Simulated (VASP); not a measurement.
# Ho2O (Fddd) in VASP: single point with PBE

Aim: the single point of Ho2O with PBE.

Program: VASP 6.6.1. These are calculated values, not measurements. Logs are shortened: lines on timing, memory, paths and dates and some standing lists are left out, and cuts for length are marked.

### 1 The cell of the first run

The structure is orthorhombic, space group Fddd (No. 70). Conventional cell: a = 6.662 Å, b = 6.671 Å, c = 10.547 Å, α = 90.00°, β = 90.00°, γ = 90.00°. Ho (site symmetry 2) has 3 O at 2.36 to 2.48 Å within 3.1 Å. Within 3.1 Å of O (site symmetry 222) lie 6 Ho at 2.36 to 2.48 Å.

The cell was generated, and may not be a known phase.

### 2 Single point, PBE

File INCAR:

```
SYSTEM = Ho2O
ALGO = Normal ; EDIFF = 1E-6
ENCUT = 600 ; GGA = PE
GGA_COMPAT = .False. ; ISIF = 2
ISMEAR = 0 ; LASPH = .True.
LCHARG = .False. ; LMAXMIX = 6
LREAL = .False. ; LWAVE = .False.
NBANDS = 33 ; NELM = 200
PREC = Accurate ; SIGMA = 0.1
```

File KPOINTS:

```
k-points
0
Gamma
  4 4 4
  0 0 0
```

File POSCAR:

```
Ho2O
1.0
    0.0000000000      3.3309130971      5.2732897134
    3.3354456021      0.0000000000      5.2732897134
    3.3354456021      3.3309130971      0.0000000000
Ho O
4 2
Direct
    0.2644786195      0.2644786195      0.7355213805
    0.7355213805      0.7355213805      0.2644786195
    0.5144786195      0.5144786195      0.9855213805
    0.9855213805      0.9855213805      0.5144786195
    0.5000000000      0.5000000000      0.5000000000
    0.7500000000      0.7500000000      0.7500000000
```

Potentials or basis: VASP PAW PBE potentials, release 64 (Ho_3, O), 4f in core.

Run with:

```console
> cat potpaw_PBE.64/Ho_3/POTCAR potpaw_PBE.64/O/POTCAR > POTCAR
> mpirun -np 1 vasp_std > vasp.out
```

OUTCAR:

```text
SYSTEM = Ho2O
   EDIFF = 1E-6
   ENCUT = 600
   GGA = PE
   ISIF = 2
   ISMEAR = 0
   LASPH = .True.
   LREAL = .False.
   NELM = 200
   PREC = Accurate

 ion  position               nearest neighbor table
   1  0.264  0.264  0.736-   6 2.36   6 2.36   5 2.48   4 3.32   4 3.32   2 3.34   2 3.34   2 3.35
                             2 3.35   3 3.54   3 3.54   3 3.54   3 3.54   4 3.77   4 3.77
   2  0.736  0.736  0.264-   6 2.36   6 2.36   5 2.48   3 3.32   3 3.32   1 3.34   1 3.34   1 3.35
                             1 3.35   4 3.54   4 3.54   4 3.54   4 3.54   3 3.77   3 3.77
   3  0.514  0.514  0.986-   5 2.36   5 2.36   6 2.48   2 3.32   2 3.32   4 3.34   4 3.34   4 3.35
                             4 3.35   1 3.54   1 3.54   1 3.54   1 3.54   2 3.77   2 3.77
   4  0.986  0.986  0.514-   5 2.36   5 2.36   6 2.48   1 3.32   1 3.32   3 3.34   3 3.34   3 3.35
                             3 3.35   2 3.54   2 3.54   2 3.54   2 3.54   1 3.77   1 3.77
   5  0.500  0.500  0.500-   3 2.36   3 2.36   4 2.36   4 2.36   1 2.48   2 2.48
   6  0.750  0.750  0.750-   1 2.36   1 2.36   2 2.36   2 2.36   3 2.48   4 2.48

  LATTYP: Found a face centered orthorhombic cell.
 ALAT       =     6.6618261942
 B/A-ratio  =     1.0013607395
 C/A-ratio  =     1.5831363832

  Lattice vectors:

 A1 = (   3.3354456021,   0.0000000000,  -5.2732897134)
 A2 = (   0.0000000000,   3.3309130971,  -5.2732897134)
 A3 = (   3.3354456021,   3.3309130971,   0.0000000000)

Analysis of symmetry for initial positions (statically):
=====================================================================
 Subroutine PRICEL returns:
 Original cell was already a primitive cell.

 Routine SETGRP: Setting up the symmetry group for a
 face centered orthorhombic supercell.

 Subroutine GETGRP returns: Found  8 space group operations
 (whereof  4 operations were pure point group operations)
 out of a pool of  8 trial point group operations.

The static configuration has the point symmetry D_2 .
 The point group associated with its full space group is D_2h.

Analysis of symmetry for dynamics (positions and initial velocities):
=====================================================================
 Subroutine PRICEL returns:
 Original cell was already a primitive cell.

 Routine SETGRP: Setting up the symmetry group for a
 face centered orthorhombic supercell.

 Subroutine GETGRP returns: Found  8 space group operations
 (whereof  4 operations were pure point group operations)
 out of a pool of  8 trial point group operations.

The dynamic configuration has the point symmetry D_2 .
 The point group associated with its full space group is D_2h.

 Subroutine INISYM returns: Found  8 space group operations
 (whereof  4 operations are pure point group operations),
 and found     1 'primitive' translations

----------------------------------------------------------------------------------------

                                     Primitive cell

  volume of cell :     117.1733

  direct lattice vectors                    reciprocal lattice vectors
     0.000000000  3.330913097  5.273289713    -0.149905008  0.150108990  0.094817472
     3.335445602  0.000000000  5.273289713     0.149905008 -0.150108990  0.094817472
     3.335445602  3.330913097  0.000000000     0.149905008  0.150108990 -0.094817472

  length of vectors
     6.237192194  6.239613912  4.713828532     0.232367324  0.232367324  0.232367324

  position of ions in fractional coordinates (direct lattice)
     0.264478619  0.264478619  0.735521381
     0.735521381  0.735521381  0.264478619
     0.514478619  0.514478619  0.985521381
     0.985521381  0.985521381  0.514478619
     0.500000000  0.500000000  0.500000000
     0.750000000  0.750000000  0.750000000

  ion indices of the primitive-cell ions
   primitive index   ion index
                 1           1
                 2           2
                 3           3
                 4           4
                 5           5
                 6           6

----------------------------------------------------------------------------------------

 KPOINTS: k-points

Automatic generation of k-mesh.
 Grid dimensions read from file:
 generate k-points for:    4    4    4

 Generating k-lattice:

  Cartesian coordinates                     Fractional coordinates (reciprocal lattice)
    -0.037476252  0.037527247  0.023704368     0.250000000 -0.000000000 -0.000000000
     0.037476252 -0.037527247  0.023704368     0.000000000  0.250000000  0.000000000
     0.037476252  0.037527247 -0.023704368    -0.000000000  0.000000000  0.250000000

  Length of vectors
     0.058091831  0.058091831  0.058091831

  Shift w.r.t. Gamma in fractional coordinates (k-lattice)
     0.000000000  0.000000000  0.000000000

 Subroutine IBZKPT returns following result:
 ===========================================

 Found     18 irreducible k-points:

 Following reciprocal coordinates:
            Coordinates               Weight
  0.000000  0.000000  0.000000      1.000000
  0.250000  0.000000  0.000000      8.000000
  0.500000  0.000000  0.000000      4.000000
  0.250000  0.250000  0.000000      2.000000
  0.500000  0.250000  0.000000      8.000000
 -0.250000  0.250000 -0.000000      4.000000
[... 10 lines left out ...]
 -0.250000  0.250000  0.500000      2.000000
  0.000000  0.500000  0.500000      1.000000
   k-points           NKPTS =     18   k-points in BZ     NKDIM =     18   number of bands    NBANDS=     33
   number of dos      NEDOS =    301   number of ions     NIONS =      6
   total plane-waves  NPLWV = 100000
   dimension x,y,z NGX =    50 NGY =   50 NGZ =   40
   dimension x,y,z NGXF=   100 NGYF=  100 NGZF=   80
   ions per type =               4   2
   NGX,Y,Z   is equivalent  to a cutoff of  13.33, 13.32, 14.11 a.u.
   NGXF,Y,Z  is equivalent  to a cutoff of  26.65, 26.64, 28.21 a.u.
 SYSTEM =  Ho2O
   PREC   = accura    normal or accurate (medium, high low for compatibility)
   ISTART =      0    job   : 0-new  1-cont  2-samecut
   ICHARG =      2    charge: 1-file 2-atom 10-const
   ISPIN  =      1    spin polarized calculation?
   LNONCOLLINEAR =      F non collinear calculations
   LSORBIT =      F    spin-orbit coupling
   LASPH  =      T    aspherical Exc in radial PAW
   ENCUT  =  600.0 eV  44.10 Ry    6.64 a.u.  12.46 12.46  9.41*2*pi/ulx,y,z
   NELM   =    200;   NELMIN=  2; NELMDL= -5     # of ELM steps
   EDIFF  = 0.1E-05   stopping-criterion for ELM
   LREAL  =      F    real-space projection
   EDIFFG = 0.1E-04   stopping-criterion for IOM
   NSW    =      0    number of steps for IOM
   IBRION =     -1    ionic relax: 0-MD 1-quasi-New 2-CG
   NFREE  =      0    steps in history (QN), initial steepest desc. (CG)
   ISIF   =      2    stress and relaxation
   ISYM   =      2    0-nonsym 1-usesym 2-fastsym
   POTIM  = 0.5000    time-step for ionic-motion
   TEBEG  =    0.0;   TEEND  =   0.0 temperature during run
   PSTRESS=    0.0 pullay stress
   NELECT =      48.0000    total number of electrons
   NUPDOWN=      -1.0000    fix difference up-down
   EMIN   =  10.00;   EMAX   =-10.00  energy-range for DOS
   EFERMI =   0.00;   METHOD = LEGACY
   ISMEAR =     0;   SIGMA  =   0.10  broadening in eV -4-tet -1-fermi 0-gaus
   EFERMI_NEDOS =   21; number of points for ismear=-14 and -15
   IALGO  =     38    algorithm
   IMIX   =      4    mixing-type and parameters
     AMIX     =   0.40;   BMIX     =  1.00
     AMIX_MAG =   1.60;   BMIX_MAG =  1.00
  volume/ion in A,a.u.               =      19.53       131.79
  Fermi-wavevector in a.u.,A,eV,Ry     =   1.215847  2.297618 20.113279  1.478284
  Thomas-Fermi vector in A             =   2.351221
   LORBIT       =      0    0 simple, 1 ext, 2 COOP (PROOUT), +10 PAW based schemes
   GGA     = PE    functional components
   LHFCALC =     F    Hartree Fock is set to
   AEXX    =    0.0000 exact exchange contribution
   IVDW    =     0    specifies the selected vdW correction
   LEPSILON=     F    determine dielectric tensor
   LRPA    =     F    only Hartree local field effects (RPA)
 non-spin polarized calculation
 Gauss-broadening in eV      SIGMA  =   0.10
  energy-cutoff  :      600.00
  volume of cell :      117.17
 maximum number of plane-waves:      3926
 NGX is ok and might be reduce to    50
   NGX = 25   NGY = 25   NGZ = 19

 number of electron      47.9999996 magnetization

 Free energy of the ion-electron system (eV)
  ---------------------------------------------------
  ext. energy  EPLUGINS =         0.00000000
  ---------------------------------------------------
  free energy    TOTEN  =       -39.31381806 eV

  energy without entropy =      -39.29257333  energy(sigma->0) =      -39.30319570

 E-fermi :   4.4291     XC(G=0): -10.7686

 val. band max:        4.4288702384   @ k =   0.5000   0.0000   0.0000
 cond. band min:       4.4835143122   @ k =  -0.2500   0.2500   0.2500
 fundamental gap:      0.0546440738
 Fermi energy:         4.4291286717

 k-point     1 :       0.0000    0.0000    0.0000
  band No.  band energies     occupation
      1     -20.0001      2.00000
      2     -19.9613      2.00000
      3     -19.9568      2.00000
      4     -19.8607      2.00000
      5     -19.8561      2.00000
      6     -19.6319      2.00000
[... 25 lines left out ...]
     32       6.9552      0.00000
     33       8.4070      0.00000

 k-point     2 :       0.2500    0.0000    0.0000
  band No.  band energies     occupation
      1     -20.1700      2.00000
      2     -20.0557      2.00000
      3     -19.9412      2.00000
      4     -19.8807      2.00000
      5     -19.7551      2.00000
      6     -19.5054      2.00000
[... 25 lines left out ...]
     32       7.4176      0.00000
     33       8.8606      0.00000
[... 538 lines left out ...]
     32       8.0915      0.00000
     33       8.7064      0.00000

 k-point    18 :       0.0000    0.5000    0.5000
  band No.  band energies     occupation
      1     -20.7178      2.00000
      2     -20.7178      2.00000
      3     -19.8403      2.00000
      4     -19.8403      2.00000
      5     -19.6067      2.00000
      6     -19.6067      2.00000
[... 25 lines left out ...]
     32       8.2456      0.00000
     33       8.5880      0.00000

------------------------ aborting loop because EDIFF is reached ----------------------------------------

  FORCE on cell =-STRESS in cart. coord.  units (eV):
  Direction    XX          YY          ZZ          XY          YZ          ZX
  --------------------------------------------------------------------------------------
  -------------------------------------------------------------------------------------
  Total        0.5842000      0.7119148      0.2518276      0.0000000      0.0000000      0.0000000
  in kB        7.9880976      9.7344143      3.4433816      0.0000000      0.0000000      0.0000000
  external PRESSURE =       7.0552978 kB  Pullay stress =       0.0000000 kB

 VOLUME and BASIS-vectors are now :
 -----------------------------------------------------------------------------
  energy-cutoff  :      600.00
  volume of cell :      117.17
      direct lattice vectors                 reciprocal lattice vectors
     0.000000000  3.330913097  5.273289713    -0.149905008  0.150108990  0.094817472
     3.335445602  0.000000000  5.273289713     0.149905008 -0.150108990  0.094817472
     3.335445602  3.330913097  0.000000000     0.149905008  0.150108990 -0.094817472

 POSITION                                       TOTAL-FORCE (eV/Angst)
 -----------------------------------------------------------------------------------
      3.33545      3.33091      2.78934         0.000000      0.000000     -0.002773
      3.33545      3.33091      7.75723         0.000000      0.000000      0.002773
      5.00317      4.99637      5.42599        -0.000000      0.000000     -0.002773
      5.00317      4.99637     10.39388        -0.000000      0.000000      0.002773
      3.33545      3.33091      5.27329        -0.000000     -0.000000      0.000000
      5.00317      4.99637      7.90993         0.000000      0.000000      0.000000
 -----------------------------------------------------------------------------------
    total drift:                               -0.000000     -0.000000     -0.000000

  FREE ENERGIE OF THE ION-ELECTRON SYSTEM (eV)
  ---------------------------------------------------
  free  energy   TOTEN  =       -39.3138180606 eV

  energy  without entropy=      -39.2925733313  energy(sigma->0) =      -39.30319570
```

Run time: 2.4 min. Hardware: 1 thread of Intel Xeon Platinum 8259CL at 2.50GHz (Skylake/Cascade Lake), shared host; peak memory 0.34 GiB.

What came out:

* Free energy: -39.3138 eV
* Pressure: 0.7 GPa
* Band gap on the k mesh: zero (bands 24 and 25 overlap by 1.29 eV)

Forces on the atoms (eV/Å):
```
Ho   0.000  0.000 -0.003
Ho   0.000  0.000  0.003
Ho   0.000  0.000 -0.003
Ho   0.000  0.000  0.003
O    0.000  0.000  0.000
O    0.000  0.000  0.000
```

Stress tensor (GPa, compression positive):
```
0.80 0.00 0.00
0.00 0.97 0.00
0.00 0.00 0.34
```

Caveat: the k points lie up to 0.37 Å⁻¹ apart, too coarse for converged energies and pressures of a metal; spin-orbit coupling is left out, which moves the levels of the heavy elements; the 4f electrons are frozen in the core, so they carry no moment and show no levels; the run has no spin polarisation.

The gap in the log of VASP goes by the Fermi energy; the results here count the filled bands.